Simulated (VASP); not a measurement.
CoSi2: single point with PBE

CoSi2:

```
Co Si
1.0
     0.00000    2.73511    2.73511
     2.73511    0.00000    2.73511
     2.73511    2.73511    0.00000
Co Si
1 2
Direct
  0.00000 0.00000 0.00000
  0.25000 0.25000 0.25000
  0.75000 0.75000 0.75000
```

```yaml
Program: VASP 6.6.1
Task: single point
Functional: PBE
Potentials_or_basis: VASP PAW PBE potentials, release 64 (Co, Si)
Cutoff: 520 eV
k_mesh: 15 × 15 × 15
Occupations: fermi-dirac, width 0.05 eV
Spin: collinear spin, ferromagnetic start
Starting_moments: "[2.0, 0.0, 0.0] μB"
Dipole_correction: no
Further_INCAR_settings: ALGO = Normal; EDIFF = 1e-06; NBANDS = 20
```

The pressure is -9.6 GPa, the net moment is 0.00 μB per cell and the valence electrons inside the program's atomic spheres are Co 8.69; Si 1.55.

Levels at points of the mesh, in eV from the Fermi level:
Spin up:
```csv
k point,band 7,band 8,band 9,band 10,band 11,band 12
"(0.00, 0.00, 0.00)",0.17,3.18,3.18,3.18,3.44,3.44
```
Spin down:
```
           k point  band 6  band 7  band 8  band 9  band 10  band 11  band 12  band 13
(0.00, 0.00, 0.00)   -1.69    0.17    3.18    3.18     3.18     3.44     3.44     3.44
```

Wall time 99 s on 1 thread of Intel(R) Xeon(R) 6975P-C (Granite Rapids) (shared host), peak memory 0.28 GiB.

Caveat: the cell stands under tension; the moments typed at the start vanished in this run.
